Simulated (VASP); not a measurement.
Input of a VASP 6.6.1 run:

Contents of INCAR:

```
SYSTEM = Al
PREC = Accurate
ENCUT = 400
EDIFF = 1E-6
ISMEAR = -1
SIGMA = 0.05
LREAL = .FALSE.
LASPH = .TRUE.
NELM = 120
ALGO = Normal
ISIF = 2
LWAVE = .FALSE.
LCHARG = .FALSE.
NBANDS = 38
GGA_COMPAT = .FALSE.
NELMDL = -8
```

The input KPOINTS:

```
Automatic mesh
0
G
  2 2 1
  0 0 0
```

File POSCAR:

```
Al
1.0
    8.1000000000      0.0000000000      0.0000000000
    0.0000000000      5.7275650000      0.0000000000
    0.0000000000      0.0000000000     17.2956740000
Al
16
Direct
    0.2500000000      0.2500000000      0.0578179000
    0.7500000000      0.2500000000      0.0578179000
    0.2500000000      0.7500000000      0.0578179000
    0.7500000000      0.7500000000      0.0578179000
    0.0000000000      0.0000000000      0.1252315422
    0.5000000000      0.0000000000      0.1252315422
    0.0000000000      0.5000000000      0.1252315422
    0.5000000000      0.5000000000      0.1252315422
    0.2500000000      0.2500000000      0.2126438865
    0.7500000000      0.2500000000      0.2126438865
    0.2500000000      0.7500000000      0.2126438865
    0.7500000000      0.7500000000      0.2126438865
    0.0000000000      0.0000000000      0.2801333741
    0.5000000000      0.0000000000      0.2801333741
    0.0000000000      0.5000000000      0.2801333741
    0.5000000000      0.5000000000      0.2801333741
```

Potentials or basis: VASP PAW LDA potentials, release 64 (Al).

The run is started by

```bash
$ cat potpaw_LDA.64/Al/POTCAR > POTCAR
$ mpirun -np 1 vasp_std > vasp.out
```

What does it give for the largest force?

0.058 eV/Å.

What does it give for the band gap on the k mesh?

Zero (bands 24 and 25 overlap by 0.22 eV).

Forces on the atoms (eV/Å):
```
Al   0.000  0.000  0.004
Al   0.000  0.000  0.004
Al   0.000  0.000  0.004
Al   0.000  0.000  0.004
Al   0.000  0.000 -0.053
Al   0.000  0.000 -0.053
Al   0.000  0.000 -0.053
Al   0.000  0.000 -0.053
Al   0.000  0.000  0.058
Al   0.000  0.000  0.058
Al   0.000  0.000  0.058
Al   0.000  0.000  0.058
Al   0.000  0.000 -0.009
Al   0.000  0.000 -0.009
Al   0.000  0.000 -0.009
Al   0.000  0.000 -0.009
```

Caveat: the k points lie up to 0.55 Å⁻¹ apart; there is no dipole correction, which matters where the two faces differ.

Run time: the LDA single point behind this (16 atoms in its input) took 4.6 min on one MPI rank of Intel Xeon (Emerald Rapids). The host was shared with other jobs.
